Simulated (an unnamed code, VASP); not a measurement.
**One calculation of MgO, two programs**

The input INCAR:

```
SYSTEM = MgO
  PREC = Accurate
  ENCUT = 840
  EDIFF = 1E-6
  ISMEAR = 0
  SIGMA = 0.05
  LREAL = .FALSE.
  LASPH = .TRUE.
  NELM = 120
  ALGO = Normal
  ISIF = 2
  LWAVE = .FALSE.
  LCHARG = .FALSE.
  GGA = PE
  NBANDS = 15
  GGA_COMPAT = .FALSE.
```

File KPOINTS:

```
Automatic mesh
0
G
  10 10 10
  0 0 0
```

The input POSCAR:

```
MgO
1.0
    0.0000000000      2.1272186771      2.1272186771
    2.1272186771      0.0000000000      2.1272186771
    2.1272186771      2.1272186771      0.0000000000
Mg O
1 1
Direct
    0.0199592763      0.0199592763     -0.0199592763
    0.4696787168      0.4696787168      0.5303212832
```

Input for the unnamed code:

```yaml
crystal:
  lattice:
    - [0.0, 2.1272186771, 2.1272186771]
    - [2.1272186771, 0.0, 2.1272186771]
    - [2.1272186771, 2.1272186771, 0.0]
  atoms:
    - { symbol: Mg, position: [0.0199592763, 0.0199592763, -0.0199592763] }
    - { symbol: O, position: [0.4696787168, 0.4696787168, 0.5303212832] }
basis:
  ecutwfc: 520.0
kpoints:
  mp_grid: { grid: [10, 10, 10] }
hamiltonian:
  xc: pbe
  pseudopotentials: { kind: paw, paw: { folder: soft_1 } }
scf:
  occupations: { method: gaussian, width: 0.05 }
output:
  forces: true
  stress: true
  eigenvalues: true
```

Change from the starting cell: mode 6 frozen in at -0.129 Å, equal normal strain along x, y and z +0.0000.

Alike in both runs: task single point; functional PBE; k mesh 10 × 10 × 10; occupations gaussian, width 0.05 eV; no spin polarisation.

```csv
,VASP,unnamed code
version,VASP 6.6.1,unnamed code
potentials or method,"VASP PAW PBE potentials, release 64 (Mg_sv, O)","scalar-relativistic, plane waves, PAW"
plane-wave cutoff (eV),840,520
valence electrons in the cell,16,16
```

The unnamed code gave:

- gap on the k mesh at the Fermi level (eV): 4.45
- least direct gap on the mesh (eV): 4.45
- pressure (GPa): 4.2
- traceless stress, the component that is largest in VASP (GPa): 10.20
- rms of the force components (eV/Å): 0.791

**Question.** What did VASP give for the same quantities?

**Answer.** gap on the k mesh at the Fermi level (eV): 4.45; least direct gap on the mesh (eV): 4.45; pressure (GPa): 4.2; traceless stress, the component that is largest in VASP (GPa): 10.32; rms of the force components (eV/Å): 0.805.

Atom by atom the forces differ by 0.014 eV/Å (rms over components).

Cost of the runs:

- unnamed code: 1.1 s of wall time on 1 thread of an AMD EPYC 9R45 (Zen 5), started by `dft run input.yaml --threads 1 --pin off --max-ram 2048MiB --backend cpu --events-out ev --progress --plain --runs-dir out`.

Each time is that of a single run on a shared host, so it is rough. A time includes anything else that the run computed. The unnamed code was a development build.
